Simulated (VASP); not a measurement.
# GaP: relaxation of the atoms with PBE

The system is GaP.

```xyz
2
Lattice="-0.0172 2.7429 2.7601 2.7429 -0.0172 2.7601 2.7257 2.7257 0.0000" Properties=species:S:1:pos:R:3 pbc="T T T"
Ga    0.0000    0.0000    0.0000
P     1.3629    1.3629    1.3801
```

This cell differs from its parent crystal: strained cell.

```yaml
Program: VASP 6.6.1
Task: relaxation of the atoms
Functional: PBE
Potentials_or_basis: VASP PAW PBE potentials, release 64 (Ga_d, P)
Cutoff: 450 eV
k_mesh: 8 × 8 × 8
Occupations: gaussian, width 0.02 eV
Spin: no spin polarisation
Dipole_correction: no
Further_INCAR_settings: ALGO = Normal; EDIFF = 1e-07; IBRION = 2; EDIFFG = -0.002; NSW = 60
```

```json
{
  "Energy gained by relaxing": "0.2 meV/atom",
  "Ionic steps": "3",
  "Pressure after relaxing": "0.3 GPa",
  "Band gap on the k mesh": "1.48 eV (least direct gap 1.55 eV)"
}
```

Stress tensor (GPa, compression positive):
```
 0.44  0.82  0.00
 0.82  0.44  0.00
 0.00  0.00 -0.03
```

The path:
```tsv
step	energy change (eV)	largest force (eV/Å)	pressure (GPa)
1	0.0000	0.0849	0.29
2	-0.0004	0.0076	0.28
3	-0.0004	0.0002	0.28
```

Final structure:
```cif
data_structure
_symmetry_space_group_name_H-M 'P 1'
_symmetry_Int_Tables_number 1
_cell_length_a 3.8913
_cell_length_b 3.8913
_cell_length_c 3.8547
_cell_angle_alpha 60.310
_cell_angle_beta 60.310
_cell_angle_gamma 60.206
_cell_volume 41.53
loop_
_atom_site_label
_atom_site_type_symbol
_atom_site_fract_x
_atom_site_fract_y
_atom_site_fract_z
_atom_site_occupancy
Ga1 Ga 0.99919 0.99919 0.00081 1
P1 P 0.25081 0.25081 0.24919 1
```

Levels at points of the mesh, in eV from the valence-band top:
```csv
k point,band 7,band 8,band 9,band 10,band 11,band 12
"(0.00, 0.00, 0.00)",-0.09,-0.08,0.00,1.55,3.76,3.85
"(0.50, 0.00, 0.00)",-6.56,-1.15,-1.06,1.59,4.66,4.74
"(0.50, 0.50, 0.00)",-6.72,-2.70,-2.55,1.63,1.88,10.32
"(0.00, 0.00, 0.50)",-6.53,-1.18,-1.16,1.48,4.64,4.64
"(0.50, 0.00, 0.50)",-6.68,-2.67,-2.66,1.64,1.77,10.32
```

Run time: 71 s on 1 thread of Oxide Virtual Turin-like Processor, on a shared host, peak memory 0.16 GiB.

Caveat: the cell differs from its parent crystal (strained cell). A k mesh can miss the band edges.
